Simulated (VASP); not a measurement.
# Ta3HC5 in VASP: relaxation of the atoms with PBEsol

Aim: the relaxation of the atoms of Ta3HC5 with PBEsol.

All numbers are computed with VASP 6.6.1; they aren't measurements. Logs are shortened: lines on timing, memory, paths and dates and some standing lists are left out, and cuts for length are marked.

**1. The cell of the first run**

The cell holds a slab with vacuum, 9 atoms: a = 3.139 Å, b = 3.139 Å, c = 27.790 Å, α = 90.00°, β = 90.00°, γ = 120.00°.

**2. Relaxation of the atoms, PBEsol**

Contents of INCAR:

```
SYSTEM = Ta3HC5
ALGO = Normal ; DIPOL = 0.5 0.5 0.483
EDIFF = 1E-7 ; EDIFFG = -0.03
ENCUT = 520 ; GGA = PS
GGA_COMPAT = .FALSE. ; IBRION = 2
IDIPOL = 3 ; ISIF = 2
ISMEAR = 0 ; LASPH = .TRUE.
LCHARG = .FALSE. ; LDIPOL = .TRUE.
LREAL = .FALSE. ; LWAVE = .FALSE.
NELM = 120 ; NELMDL = -8
NELMIN = 4 ; NSW = 90
PREC = Accurate ; SIGMA = 0.1
```

Contents of KPOINTS:

```
k-points
0
G
  9 9 1
  0 0 0
```

Contents of POSCAR:

```
Ta3HC5
1.0
    3.1393032032      0.0000000000      0.0000000000
   -1.5696516016      2.7187163241      0.0000000000
    0.0000000000      0.0000000000     27.7896909957
C Ta H
5 3 1
Selective dynamics
Direct
    0.3333333333      0.6666666667      0.3058688203  F F F
    0.0000000000      0.0000000000      0.3981055541  F F F
    0.6666666667      0.3333333333      0.4889488634  T T T
    0.3333333333      0.6666666667      0.5762143630  T T T
    0.6666666667      0.3333333333      0.6006838686  T T T
    0.6666666667      0.3333333333      0.3519871871  F F F
    0.3333333333      0.6666666667      0.4450846308  T T T
    0.0000000000      0.0000000000      0.5403194621  T T T
    0.6666666667      0.3333333333      0.6402668924  T T T
```

Potentials or basis: VASP PAW PBE potentials, release 64 (C, Ta_pv, H).

Launch:

```bash
$ cat potpaw_PBE.64/C/POTCAR potpaw_PBE.64/Ta_pv/POTCAR potpaw_PBE.64/H/POTCAR > POTCAR
$ mpirun -np 1 vasp_std > vasp.out
```

OUTCAR:

```text
SYSTEM = Ta3HC5
   EDIFF = 1E-7
   EDIFFG = -0.03
   ENCUT = 520
   GGA = PS
   IBRION = 2
   ISIF = 2
   ISMEAR = 0
   LASPH = .TRUE.
   LREAL = .FALSE.
   NELM = 120
   NELMDL = -8
   NELMIN = 4
   NSW = 90
   PREC = Accurate

 ion  position               nearest neighbor table
   1  0.333  0.667  0.306-   6 2.22   6 2.22   6 2.22
   2  0.000  0.000  0.398-   6 2.22   6 2.22   6 2.22   7 2.23   7 2.23   7 2.23
   3  0.667  0.333  0.489-   7 2.18   7 2.18   7 2.18   8 2.31   8 2.31   8 2.31
   4  0.333  0.667  0.576-   5 1.94   5 1.94   5 1.94   8 2.07   8 2.07   8 2.07
   5  0.667  0.333  0.601-   9 1.10   4 1.94   4 1.94   4 1.94   8 2.47   8 2.47   8 2.47
   6  0.667  0.333  0.352-   1 2.22   1 2.22   1 2.22   2 2.22   2 2.22   2 2.22   7 3.16   7 3.16
                             7 3.16
   7  0.333  0.667  0.445-   3 2.18   3 2.18   3 2.18   2 2.23   2 2.23   2 2.23   6 3.16   6 3.16
                             6 3.16   8 3.21   8 3.21   8 3.21
   8  0.000  0.000  0.540-   4 2.07   4 2.07   4 2.07   3 2.31   3 2.31   3 2.31   5 2.47   5 2.47
                             5 2.47   7 3.21   7 3.21   7 3.21
   9  0.667  0.333  0.640-   5 1.10

  LATTYP: Found a hexagonal cell.
 ALAT       =     3.1393032032
 C/A-ratio  =     8.8521844489

  Lattice vectors:

 A1 = (   3.1393032032,   0.0000000000,   0.0000000000)
 A2 = (  -1.5696516016,   2.7187163241,   0.0000000000)
 A3 = (   0.0000000000,   0.0000000000,  27.7896909957)

Analysis of symmetry for initial positions (statically):
=====================================================================
 Subroutine PRICEL returns:
 Original cell was already a primitive cell.

 Routine SETGRP: Setting up the symmetry group for a
 hexagonal supercell.

 Subroutine GETGRP returns: Found  6 space group operations
 (whereof  6 operations were pure point group operations)
 out of a pool of 24 trial point group operations.

The static configuration has the point symmetry C_3v.

Analysis of symmetry for dynamics (positions and initial velocities):
=====================================================================
 Subroutine PRICEL returns:
 Original cell was already a primitive cell.

 Routine SETGRP: Setting up the symmetry group for a
 hexagonal supercell.

 Subroutine GETGRP returns: Found  6 space group operations
 (whereof  6 operations were pure point group operations)
 out of a pool of 24 trial point group operations.

The dynamic configuration has the point symmetry C_3v.

Analysis of constrained symmetry for selective dynamics:
=====================================================================
 Subroutine PRICEL returns:
 Original cell was already a primitive cell.

 Routine SETGRP: Setting up the symmetry group for a
 hexagonal supercell.

 Subroutine GETGRP returns: Found  6 space group operations
 (whereof  6 operations were pure point group operations)
 out of a pool of 24 trial point group operations.

The constrained configuration has the point symmetry C_3v.

 Subroutine INISYM returns: Found  6 space group operations
 (whereof  6 operations are pure point group operations),
 and found     1 'primitive' translations

----------------------------------------------------------------------------------------

                                     Primitive cell

  volume of cell :     237.1815

  direct lattice vectors                    reciprocal lattice vectors
     3.139303203  0.000000000  0.000000000     0.318542025  0.183910324  0.000000000
    -1.569651602  2.718716324  0.000000000     0.000000000  0.367820648  0.000000000
     0.000000000  0.000000000 27.789690996     0.000000000  0.000000000  0.035984567

  length of vectors
     3.139303203  3.139303203 27.789690996     0.367820648  0.367820648  0.035984567

  position of ions in fractional coordinates (direct lattice)
     0.333333333  0.666666667  0.305868820
     0.000000000  0.000000000  0.398105554
     0.666666667  0.333333333  0.488948863
     0.333333333  0.666666667  0.576214363
     0.666666667  0.333333333  0.600683869
     0.666666667  0.333333333  0.351987187
     0.333333333  0.666666667  0.445084631
     0.000000000  0.000000000  0.540319462
     0.666666667  0.333333333  0.640266892

  ion indices of the primitive-cell ions
   primitive index   ion index
                 1           1
                 2           2
                 3           3
                 4           4
                 5           5
                 6           6
                 7           7
                 8           8
                 9           9

----------------------------------------------------------------------------------------

 KPOINTS: k-points

Automatic generation of k-mesh.
 Grid dimensions read from file:
 generate k-points for:    9    9    1

 Generating k-lattice:

  Cartesian coordinates                     Fractional coordinates (reciprocal lattice)
     0.035393558  0.020434480  0.000000000     0.111111111 -0.000000000  0.000000000
     0.000000000  0.040868961  0.000000000     0.000000000  0.111111111  0.000000000
     0.000000000  0.000000000  0.035984567     0.000000000  0.000000000  1.000000000

  Length of vectors
     0.040868961  0.040868961  0.035984567

  Shift w.r.t. Gamma in fractional coordinates (k-lattice)
     0.000000000  0.000000000  0.000000000

 Subroutine IBZKPT returns following result:
 ===========================================

 Found     12 irreducible k-points:

 Following reciprocal coordinates:
            Coordinates               Weight
  0.000000  0.000000  0.000000      1.000000
  0.111111 -0.000000  0.000000      6.000000
  0.222222  0.000000  0.000000      6.000000
  0.333333  0.000000  0.000000      6.000000
  0.444444  0.000000  0.000000      6.000000
  0.111111  0.111111  0.000000      6.000000
  0.222222  0.111111  0.000000     12.000000
  0.333333  0.111111  0.000000     12.000000
  0.444444  0.111111  0.000000      6.000000
  0.222222  0.222222  0.000000      6.000000
  0.333333  0.222222  0.000000     12.000000
  0.333333  0.333333  0.000000      2.000000
   k-points           NKPTS =     12   k-points in BZ     NKDIM =     12   number of bands    NBANDS=     32
   number of dos      NEDOS =    301   number of ions     NIONS =      9
   total plane-waves  NPLWV = 120960
   dimension x,y,z NGX =    24 NGY =   24 NGZ =  210
   dimension x,y,z NGXF=    48 NGYF=   48 NGZF=  420
   ions per type =               5   3   1
   NGX,Y,Z   is equivalent  to a cutoff of  12.71, 12.71, 12.56 a.u.
   NGXF,Y,Z  is equivalent  to a cutoff of  25.42, 25.42, 25.13 a.u.
 SYSTEM =  Ta3HC5
   PREC   = accura    normal or accurate (medium, high low for compatibility)
   ISTART =      0    job   : 0-new  1-cont  2-samecut
   ICHARG =      2    charge: 1-file 2-atom 10-const
   ISPIN  =      1    spin polarized calculation?
   LNONCOLLINEAR =      F non collinear calculations
   LSORBIT =      F    spin-orbit coupling
   LASPH  =      T    aspherical Exc in radial PAW
   ENCUT  =  520.0 eV  38.22 Ry    6.18 a.u.   5.84  5.84 51.67*2*pi/ulx,y,z
   NELM   =    120;   NELMIN=  4; NELMDL= -8     # of ELM steps
   EDIFF  = 0.1E-06   stopping-criterion for ELM
   LREAL  =      F    real-space projection
   EDIFFG = -.3E-01   stopping-criterion for IOM
   NSW    =     90    number of steps for IOM
   IBRION =      2    ionic relax: 0-MD 1-quasi-New 2-CG
   NFREE  =      1    steps in history (QN), initial steepest desc. (CG)
   ISIF   =      2    stress and relaxation
   ISYM   =      2    0-nonsym 1-usesym 2-fastsym
   POTIM  = 0.5000    time-step for ionic-motion
   TEBEG  =    0.0;   TEEND  =   0.0 temperature during run
   PSTRESS=    0.0 pullay stress
   NELECT =      54.0000    total number of electrons
   NUPDOWN=      -1.0000    fix difference up-down
   EMIN   =  10.00;   EMAX   =-10.00  energy-range for DOS
   EFERMI =   0.00;   METHOD = LEGACY
   ISMEAR =     0;   SIGMA  =   0.10  broadening in eV -4-tet -1-fermi 0-gaus
   EFERMI_NEDOS =   21; number of points for ismear=-14 and -15
   IALGO  =     38    algorithm
   IMIX   =      4    mixing-type and parameters
     AMIX     =   0.40;   BMIX     =  1.00
     AMIX_MAG =   1.60;   BMIX_MAG =  1.00
  volume/ion in A,a.u.               =      26.35       177.84
  Fermi-wavevector in a.u.,A,eV,Ry     =   0.999645  1.889055 13.596167  0.999290
  Thomas-Fermi vector in A             =   2.131949
   LORBIT       =      0    0 simple, 1 ext, 2 COOP (PROOUT), +10 PAW based schemes
   GGA     = PS    functional components
   LHFCALC =     F    Hartree Fock is set to
   AEXX    =    0.0000 exact exchange contribution
   IVDW    =     0    specifies the selected vdW correction
   LEPSILON=     F    determine dielectric tensor
   LRPA    =     F    only Hartree local field effects (RPA)
 conjugate gradient relaxation of ions
 non-spin polarized calculation
 Gauss-broadening in eV      SIGMA  =   0.10
  energy-cutoff  :      520.00
  volume of cell :      237.18
 maximum number of plane-waves:      6426
 NGX is ok and might be reduce to    24

 dipolmoment           0.000000      0.000000      0.349955 electrons x Angstroem

--------------------------------------- Ionic step        1  -------------------------------------------

 number of electron      53.9999996 magnetization

 Free energy of the ion-electron system (eV)
  ---------------------------------------------------
  ext. energy  EPLUGINS =         0.00000000
  ---------------------------------------------------
  free energy    TOTEN  =       -83.36010685 eV

  energy without entropy =      -83.33805797  energy(sigma->0) =      -83.34908241

 E-fermi :   0.0321     XC(G=0):  -5.2438

 val. band max:        0.0120165169   @ k =   0.4444   0.1111   0.0000
 cond. band min:       0.0469528394   @ k =   0.0000   0.0000   0.0000
 fundamental gap:      0.0349363225
 Fermi energy:         0.0321318721

 k-point     1 :       0.0000    0.0000    0.0000
  band No.  band energies     occupation
      1     -35.8062      2.00000
      2     -35.4284      2.00000
      3     -35.4284      2.00000
      4     -35.0444      2.00000
      5     -34.6907      2.00000
      6     -34.6907      2.00000
[... 531 lines left out ...]
  FREE ENERGIE OF THE ION-ELECTRON SYSTEM (eV)
  ---------------------------------------------------
  free  energy   TOTEN  =       -84.5731241786 eV

  energy  without entropy=      -84.5534272865  energy(sigma->0) =      -84.56327573

[... ionic steps 4 to 36 ...]

--------------------------------------- Ionic step       37  -------------------------------------------

 number of electron      53.9999996 magnetization

------------------------ aborting loop because EDIFF is reached ----------------------------------------

  FORCE on cell =-STRESS in cart. coord.  units (eV):
  Direction    XX          YY          ZZ          XY          YZ          ZX
  --------------------------------------------------------------------------------------
  -------------------------------------------------------------------------------------
  Total      -10.2511983    -10.2511983     -2.7729838     -0.0000000     -0.0000000      0.0000000
  in kB      -69.2475386    -69.2475386    -18.7316931     -0.0000000     -0.0000000      0.0000000
  external PRESSURE =     -52.4089234 kB  Pullay stress =       0.0000000 kB
[... 71 lines left out ...]
  energy  without entropy=      -84.9010678091  energy(sigma->0) =      -84.91197032

--------------------------------------- Ionic step       39  -------------------------------------------

 number of electron      53.9999996 magnetization

 dipolmoment           0.000000      0.000000     -0.204082 electrons x Angstroem

 Free energy of the ion-electron system (eV)
  ---------------------------------------------------
  ext. energy  EPLUGINS =         0.00000000
  ---------------------------------------------------
  free energy    TOTEN  =       -84.92313417 eV

  energy without entropy =      -84.90126447  energy(sigma->0) =      -84.91219932

 E-fermi :  -0.1457     XC(G=0):  -5.3254

 val. band max:       -0.1675300303   @ k =   0.3333   0.1111   0.0000
 cond. band min:      -0.0988408280   @ k =   0.1111  -0.0000   0.0000
 fundamental gap:      0.0686892022
 Fermi energy:        -0.1456650622

 k-point     1 :       0.0000    0.0000    0.0000
  band No.  band energies     occupation
      1     -35.8090      2.00000
      2     -35.2937      2.00000
      3     -35.2937      2.00000
      4     -35.2324      2.00000
      5     -34.9847      2.00000
      6     -34.9847      2.00000
[... 409 lines left out ...]
     31       2.2283      0.00000
     32       2.4265      0.00000

------------------------ aborting loop because EDIFF is reached ----------------------------------------

 vacuum level on the upper side and lower side of the slab       (xc-potential included)        -2.208         2.043

  FORCE on cell =-STRESS in cart. coord.  units (eV):
  Direction    XX          YY          ZZ          XY          YZ          ZX
  --------------------------------------------------------------------------------------
  -------------------------------------------------------------------------------------
  Total      -10.2925686    -10.2925686     -2.8269905      0.0000000      0.0000000     -0.0000000
  in kB      -69.5269978    -69.5269978    -19.0965125      0.0000000      0.0000000     -0.0000000
  external PRESSURE =     -52.7168360 kB  Pullay stress =       0.0000000 kB

 VOLUME and BASIS-vectors are now :
 -----------------------------------------------------------------------------
  energy-cutoff  :      520.00
  volume of cell :      237.18
      direct lattice vectors                 reciprocal lattice vectors
     3.139303203  0.000000000  0.000000000     0.318542025  0.183910324  0.000000000
    -1.569651602  2.718716324  0.000000000     0.000000000  0.367820648  0.000000000
     0.000000000  0.000000000 27.789690996     0.000000000  0.000000000  0.035984567
[... 15 lines left out ...]
  FREE ENERGIE OF THE ION-ELECTRON SYSTEM (eV)
  ---------------------------------------------------
  free  energy   TOTEN  =       -84.9231341737 eV

  energy  without entropy=      -84.9012644734  energy(sigma->0) =      -84.91219932

 reached required accuracy - stopping structural energy minimisation

 vacuum level on the upper side and lower side of the slab         2.203         6.535
```

It took 60 min on 1 thread of Intel Xeon Platinum 8175M at 2.50GHz (Skylake/Cascade Lake), shared host; peak memory 0.4 GiB.

What came out:

| Property | Result |
| --- | --- |
| Free energy | -84.9231 eV |
| Energy gained by relaxing | 173.7 meV/atom |
| Ionic steps | 39 |
| Band gap on the k mesh | zero (bands 27 and 28 overlap by 0.45 eV) |

Step by step:
```
step  energy change (eV)  largest force on free atoms (eV/Å)  pressure (GPa)
   1              0.0000                              5.0854           -0.24
   2             -1.2129                              2.9219           -3.09
   3             -1.2130                              2.9614           -3.10
   4             -1.2045                              3.9515           -2.28
   5             -1.4542                              0.7858           -2.93
   6             -1.4601                              0.8680           -2.85
   7             -1.4700                              0.3627           -2.90
   8             -1.4732                              0.2737           -3.01
   9             -1.4732                              0.2679           -3.01
  10             -1.4772                              0.2140           -3.06
  11             -1.4880                              0.2944           -3.21
  12             -1.5025                              0.4530           -3.37
  13             -1.5043                              0.4391           -3.38
  14             -1.5088                              0.4480           -3.43
  15             -1.5124                              0.5815           -3.49
  16             -1.5154                              0.5050           -3.52
  17             -1.5223                              0.2780           -3.60
  18             -1.5265                              0.4127           -3.76
  19             -1.5299                              0.2696           -3.80
  20             -1.5309                              0.3567           -3.83
  21             -1.5343                              0.2599           -3.91
  22             -1.5383                              0.3095           -4.11
  23             -1.5417                              0.2399           -4.18
  24             -1.5477                              0.2551           -4.38
  25             -1.5418                              0.5341           -4.75
  26             -1.5484                              0.3074           -4.48
  27             -1.5508                              0.2383           -4.54
  28             -1.5537                              0.3044           -4.69
  29             -1.5560                              0.1592           -4.82
  30             -1.5570                              0.1319           -4.97
  31             -1.5580                              0.1239           -5.01
  32             -1.5601                              0.1146           -5.11
  33             -1.5599                              0.2247           -5.30
  34             -1.5607                              0.1240           -5.20
  35             -1.5618                              0.1350           -5.20
  36             -1.5619                              0.1825           -5.20
  37             -1.5627                              0.0547           -5.24
  38             -1.5628                              0.0688           -5.25
  39             -1.5630                              0.0257           -5.27
```

Final structure:
```
C Ta H
1.0
     3.13930    0.00000    0.00000
    -1.56965    2.71872    0.00000
     0.00000    0.00000   27.78969
C Ta H
5 3 1
Direct
  0.33333 0.66667 0.30587
  0.00000 0.00000 0.39811
  0.66667 0.33333 0.49112
  0.33333 0.66667 0.59323
  0.66667 0.33333 0.61049
  0.66667 0.33333 0.35199
  0.33333 0.66667 0.44497
  0.00000 0.00000 0.53207
  0.66667 0.33333 0.65044
```

Caveat: the PAW data sets were made with another functional, which shifts forces and pressure a little; spin-orbit coupling is left out, which moves the levels of the heavy elements.

The gap in the log of VASP goes by the Fermi energy; the results here count the filled bands.